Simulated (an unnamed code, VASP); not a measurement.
BeH2: VASP beside the unnamed code

Contents of POSCAR:

```
BeH2
1.0
    3.7219893985     -4.4481528653     -0.0017759903
    3.7219893985      4.4481528653     -0.0017759903
   -0.2406579249      0.0000000000      4.9908624037
Be H
6 12
Direct
    0.1282031190      0.4111900596      0.2965280473
    0.4111900596      0.1282031190      0.2965280473
    0.8717968810      0.5888099404      0.7034719527
    0.5888099404      0.8717968810      0.7034719527
    0.2487251651      0.7512748349      0.0000000000
    0.7512748349      0.2487251651      0.0000000000
    0.2595845544      0.2595845544      0.4364973015
    0.0000000000      0.5000000000      0.5000000000
    0.2957397203      0.6015255980      0.2074514924
    0.9919212775      0.2772750134      0.0850182069
    0.5000000000      0.0000000000      0.5000000000
    0.2772750134      0.9919212775      0.0850182069
    0.6015255980      0.2957397203      0.2074514924
    0.7404154456      0.7404154456      0.5635026985
    0.0080787225      0.7227249866      0.9149817931
    0.7042602797      0.3984744020      0.7925485076
    0.3984744020      0.7042602797      0.7925485076
    0.7227249866      0.0080787225      0.9149817931
```

The input INCAR.step1:

```
  PREC = Accurate
  ENCUT = 520
  ISMEAR = 0
  SIGMA = 0.02
  LREAL = Auto
  LASPH = True
  NELM = 60
  NBANDS = 27
  GGA = PE
  ALGO = Normal
  EDIFF = 1E-4
  LWAVE = True
  LCHARG = False
```

INCAR.step2

```
  PREC = Accurate
  ENCUT = 520
  EDIFF = 1E-6
  ISMEAR = 0
  SIGMA = 0.02
  LREAL = Auto
  LASPH = True
  NELM = 60
  ALGO = Normal
  ISIF = 2
  LWAVE = False
  LCHARG = True
  METAGGA = R2SCAN
  LMIXTAU = True
  LELF = True
  LVHAR = True
  NBANDS = 27
  ISTART = 1
```

The input KPOINTS:

```
regular mesh
0
Gamma
  4 4 6
```

Input for the unnamed code:

```yaml
crystal:
  lattice:
    - [3.7219893985, -4.4481528653, -0.0017759903]
    - [3.7219893985, 4.4481528653, -0.0017759903]
    - [-0.2406579249, 0.0, 4.9908624037]
  atoms:
    - { symbol: Be, position: [0.128203119, 0.4111900596, 0.2965280473] }
    - { symbol: Be, position: [0.4111900596, 0.128203119, 0.2965280473] }
    - { symbol: Be, position: [0.871796881, 0.5888099404, 0.7034719527] }
    - { symbol: Be, position: [0.5888099404, 0.871796881, 0.7034719527] }
    - { symbol: Be, position: [0.2487251651, 0.7512748349, 0.0] }
    - { symbol: Be, position: [0.7512748349, 0.2487251651, 0.0] }
    - { symbol: H, position: [0.2595845544, 0.2595845544, 0.4364973015] }
    - { symbol: H, position: [0.0, 0.5, 0.5] }
    - { symbol: H, position: [0.2957397203, 0.601525598, 0.2074514924] }
    - { symbol: H, position: [0.9919212775, 0.2772750134, 0.0850182069] }
    - { symbol: H, position: [0.5, 0.0, 0.5] }
    - { symbol: H, position: [0.2772750134, 0.9919212775, 0.0850182069] }
    - { symbol: H, position: [0.601525598, 0.2957397203, 0.2074514924] }
    - { symbol: H, position: [0.7404154456, 0.7404154456, 0.5635026985] }
    - { symbol: H, position: [0.0080787225, 0.7227249866, 0.9149817931] }
    - { symbol: H, position: [0.7042602797, 0.398474402, 0.7925485076] }
    - { symbol: H, position: [0.398474402, 0.7042602797, 0.7925485076] }
    - { symbol: H, position: [0.7227249866, 0.0080787225, 0.9149817931] }
basis:
  ecutwfc: 500
kpoints:
  mp_grid: { grid: [4, 4, 6] }
  band_path:
    path:
      - [[0.0, 0.0, 0.0], [-0.5, 0.5, 0.0], [-0.5, 0.5, 0.5], [0.0, 0.0, 0.5], [0.0, 0.0, 0.0]]
      - [[-0.5, 0.0, 0.5], [0.0, 0.0, 0.0], [-0.5, 0.0, 0.0]]
    npoints: 10
hamiltonian:
  xc: r2scan
scf:
  occupations: { method: gaussian, width: 0.02 }
  n_extra_bands: 45
output:
  forces: true
  stress: true
  eigenvalues: true
  populations: true
  dos: { projected: true, de: 0.02, nscf_kmesh: { grid: [6, 6, 9] } }
  bader: false
  write_density: true
  write_potential: true
  elf: true
  volumetric_format: npy
```

Alike in both runs: task single point; functional r2SCAN; k mesh 4 × 4 × 6; occupations gaussian, width 0.02 eV; no spin polarisation.

|  | VASP | unnamed code |
| --- | --- | --- |
| version | VASP 6.6.1 | unnamed code |
| potentials or method | VASP PAW PBE potentials, release 64 (Be, H), cutoff 520 eV | scalar-relativistic, plane waves, PAW |
| valence electrons in the cell | 24 | 24 |

|  | VASP | unnamed code | unnamed code less VASP |
| --- | --- | --- | --- |
| gap on the k mesh at the Fermi level (eV) | 5.78 | 5.77 | -0.005 |
| least direct gap on the mesh (eV) | 6.32 | 6.32 | -0.005 |
| pressure (GPa) | -0.6 | -0.7 | -0.09 |
| traceless stress, the component that is largest in VASP (GPa) | -0.19 | -0.17 | +0.023 |
| rms of the force components (eV/Å) | 0.025 | 0.029 | +0.0038 |

VASP's potentials were made for PBE, not for r2SCAN. Atom by atom the forces differ by 0.006 eV/Å (rms over components). With one functional, cell and mesh, what is left measures potentials, basis and numerics.

Cost of the runs:

- unnamed code: 52 s of wall time on 1 thread of an Intel Xeon 6975P-C (Granite Rapids), started by `dft run input.yaml --threads 1 --pin off --max-ram 2560MiB --backend cpu --events-out ev --progress --plain --runs-dir out`.

Each time is that of a single run on a host shared with other jobs, which can slow it. A run may also have computed things that aren't shown. The unnamed code was a development build.
